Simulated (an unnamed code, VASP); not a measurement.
GaSbH2 in VASP and in the unnamed code

File INCAR:

```
SYSTEM = GaSbH2
ALGO     = Normal         ! electronic algorithm
DIPOL    = 0.5 0.5 0.280
EDIFF    = 1E-6           ! SCF threshold, eV
ENCUT    = 400            ! plane-wave cutoff, eV
GGA      = PE             ! functional
GGA_COMPAT= .FALSE.      
IDIPOL   = 3            
ISIF     = 2              ! what is computed and relaxed
ISMEAR   = 0              ! smearing method
IVDW     = 12             ! dispersion correction
LASPH    = .TRUE.         ! aspherical terms in the spheres
LCHARG   = .FALSE.        ! write CHGCAR
LDIPOL   = .TRUE.       
LREAL    = .FALSE.        ! projectors in reciprocal space
LWAVE    = .FALSE.        ! write WAVECAR
NBANDS   = 18             ! bands
NELM     = 120            ! most SCF steps
NELMDL   = -8           
PREC     = Accurate       ! precision mode
SIGMA    = 0.05           ! smearing width, eV
```

KPOINTS

```
k-points
0
G
  6 6 1
  0 0 0
```

The input POSCAR:

```
GaSbH2
1.0
    4.3491655207      0.0000000000      0.0000000000
   -2.1745827604      3.7664878262      0.0000000000
    0.0000000000      0.0000000000     18.7051453226
Ga Sb H
1 1 2
Direct
    0.3333333333      0.6666666667      0.2515428371
    0.6666666667      0.3333333333      0.2138449037
    0.3374496503      0.6687261707      0.3269231656
   -0.3374496503      0.3312738293      0.3269231656
```

Input for the unnamed code:

```yaml
crystal:
  lattice:
    - [4.3491655207, 0.0, 0.0]
    - [-2.1745827604, 3.7664878262, 0.0]
    - [0.0, 0.0, 18.7051453226]
  atoms:
    - { symbol: Ga, position: [0.3333333333, 0.6666666667, 0.2515428371] }
    - { symbol: Sb, position: [0.6666666667, 0.3333333333, 0.2138449037] }
    - { symbol: H, position: [0.3374496503, 0.6687261707, 0.3269231656] }
    - { symbol: H, position: [-0.3374496503, 0.3312738293, 0.3269231656] }
basis:
  ecutwfc: 420
kpoints:
  mp_grid: { grid: [6, 6, 1] }
hamiltonian:
  xc: pbe
  pseudopotentials: { kind: paw, paw: { folder: soft_1 } }
  dispersion: d3bj
scf:
  occupations: { method: gaussian, width: 0.05 }
output:
  forces: true
  eigenvalues: true
efield:
  axis: 3
  dipole_correction: true
  ramp_width: 0.04
```

Alike in both runs: task single point; functional PBE; dispersion D3(BJ); k mesh 6 × 6 × 1; occupations gaussian, width 0.05 eV; no spin polarisation.

|  | VASP | unnamed code |
| --- | --- | --- |
| version | VASP 6.6.1 | unnamed code |
| potentials or method | VASP PAW PBE potentials, release 64 (Ga_d, Sb, H), cutoff 400 eV | scalar-relativistic, plane waves, PAW |
| valence electrons in the cell | 20 | 30 |

```csv
,VASP,unnamed code,unnamed code less VASP
gap on the k mesh at the Fermi level (eV),0.83,0.83,-0.003
least direct gap on the mesh (eV),0.83,0.83,-0.003
rms of the force components (eV/Å),1.271,1.296,+0.0248
```

Atom by atom the forces differ by 0.028 eV/Å (rms over components). VASP's potentials hold 20 valence electrons a cell and the unnamed code's 30, so a difference there can come from the potentials and not from the codes. The unnamed code's warnings: structure snapped to symmetry.

Neither program's run includes spin-orbit coupling.

Run times:

- unnamed code: 9.9 s of wall time on 1 thread of an Arm Neoverse V1, started by `dft run input.yaml --threads 1 --pin off --max-ram 3072MiB --backend cpu --events-out ev --progress --plain --runs-dir out`.

Each time is that of a single run on a shared host, so it is rough. A run may also have computed things that aren't shown. The unnamed code was a development build.
